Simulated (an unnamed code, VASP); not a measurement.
**Two plane-wave programs on Al**

```xyz
1
Lattice="-1.5912 1.5753 1.5753 1.5912 -1.6071 1.6071 1.5912 1.6071 -1.6071" Properties=species:S:1:pos:R:3 pbc="T T T"
Al    0.0000    0.0000    0.0000
```

Change from the starting cell: strain -0.0200 x Voigt [0, 0, 0, 1, 0, 0], atoms carried along.

Alike in both runs: task single point; functional PBEsol; k mesh 20 × 20 × 20; occupations gaussian, width 0.15 eV; no spin polarisation.

```csv
,VASP,unnamed code
version,VASP 6.6.1,unnamed code
potentials or method,"VASP PAW PBE potentials, release 64 (Al)","scalar-relativistic, plane waves, PAW"
plane-wave cutoff (eV),520,420
valence electrons in the cell,3,3
```

|  | VASP | unnamed code | unnamed code less VASP |
| --- | --- | --- | --- |
| gap on the k mesh at the Fermi level (eV) | none | none | - |
| pressure (GPa) | 2.3 | 2.2 | -0.07 |
| traceless stress, the component that is largest in VASP (GPa) | 0.87 | 0.86 | -0.006 |

VASP's potentials were made for PBE, not for PBEsol. A gap of «none» marks a metal or a gap that the smearing closes.

Run times:

|  | VASP | unnamed code |
| --- | --- | --- |
| wall time | not given | 4.6 s |
| run on | 1 core | 1 thread |
| processor | Intel Xeon Platinum 8259CL (Skylake/Cascade Lake) | Intel Xeon Platinum 8488C (Sapphire Rapids) |
| launch command | `mpirun -np 1 vasp_std > vasp.out` | `dft run input.yaml --threads 1 --pin off --max-ram 2560MiB --backend cpu --events-out ev --progress --plain --runs-dir out` |

Each run was timed once on a host shared with other jobs, which can slow it. A run may also have computed things that aren't shown. The unnamed code was a development build.
